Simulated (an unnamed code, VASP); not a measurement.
# Zr3H in VASP and in the unnamed code

The input INCAR:

```
SYSTEM = Zr3H
PREC = Accurate ; ENCUT = 600
EDIFF = 1E-6 ; ISMEAR = 0
SIGMA = 0.1 ; LREAL = .False.
LASPH = .True. ; NELM = 80
ALGO = Normal ; ISIF = 3
LWAVE = .False. ; LCHARG = .False.
GGA = PE ; IBRION = 2
NSW = 90 ; EDIFFG = -0.04
```

The input KPOINTS:

```
Automatic mesh
0
Gamma
  3 3 4
  0 0 0
```

Contents of POSCAR:

```
Zr3H
1.0
    5.9466731500      0.0000000000      0.0000000000
   -2.9733365800      5.1499700200      0.0000000000
    0.0000000000      0.0000000000      5.0932788200
Zr H
6 2
Direct
    0.2500000000      0.0000000000      0.2500000000
    0.2500000000      0.2500000000      0.7500000000
    0.0000000000      0.2500000000      0.2500000000
    0.7500000000      0.0000000000      0.7500000000
    0.7500000000      0.7500000000      0.2500000000
    0.0000000000      0.7500000000      0.7500000000
    0.0000000000      0.0000000000      0.0000000000
    0.0000000000      0.0000000000      0.5000000000
```

Input for the unnamed code:

```yaml
crystal:
  lattice:
    - [5.94667315, 0.0, 0.0]
    - [-2.97333658, 5.14997002, 0.0]
    - [0.0, 0.0, 5.09327882]
  atoms:
    - { symbol: Zr, position: [0.25, 0.0, 0.25] }
    - { symbol: Zr, position: [0.25, 0.25, 0.75] }
    - { symbol: Zr, position: [0.0, 0.25, 0.25] }
    - { symbol: Zr, position: [0.75, 0.0, 0.75] }
    - { symbol: Zr, position: [0.75, 0.75, 0.25] }
    - { symbol: Zr, position: [0.0, 0.75, 0.75] }
    - { symbol: H, position: [0.0, 0.0, 0.0] }
    - { symbol: H, position: [0.0, 0.0, 0.5] }
basis:
  ecutwfc: 420
kpoints:
  mp_grid: { grid: [3, 3, 4] }
hamiltonian:
  xc: pbe
scf:
  occupations: { method: gaussian, width: 0.1 }
  lower_state_search: "off"
output:
  forces: true
  stress: true
  eigenvalues: true
relax:
  adjacent_minimum: "off"
  f_tol: 0.04
  max_steps: 70
  cell: { stress_tol: 0.4 }
```

Alike in both runs: task relaxation of cell and atoms; functional PBE; k mesh 3 × 3 × 4; occupations gaussian, width 0.1 eV; no spin polarisation.

```csv
,VASP,unnamed code
version,VASP 6.6.1,unnamed code
potentials or method,"VASP PAW PBE potentials, release 64 (Zr_sv, H)","scalar-relativistic, plane waves, PAW"
plane-wave cutoff (eV),600,420
valence electrons in the cell,74,74
```

|  | VASP | unnamed code | unnamed code less VASP |
| --- | --- | --- | --- |
| gap on the k mesh at the Fermi level, each at its own relaxed structure (eV) | none | none | - |
| relaxed volume (Å³/atom) | 17.88 | 17.87 | -0.013 |
| relaxed length of the cell vector where the two differ most in proportion (Å) | 5.242 | 5.238 | -0.0037 |

A gap of «none» marks a metal or a gap that the smearing closes.

The k mesh is coarse, so the values compare programs but aren't converged.

How long it took:

|  | VASP | unnamed code |
| --- | --- | --- |
| wall time | not given | 64 s |
| run on | 1 core | 1 thread |
| processor | Intel Xeon 6975P-C (Granite Rapids) | Intel Xeon at 2.5 GHz (Skylake/Cascade Lake) |
| launch command | `mpirun -np 1 vasp_std > vasp.out` | `dft run input.yaml --threads 1 --pin off --max-ram 2560MiB --backend cpu --events-out ev --progress --plain --runs-dir out` |

Each time is that of a single run on a host shared with other jobs, which can slow it. The unnamed code's time covers its whole relaxation, of 8 steps. The unnamed code was a development build.
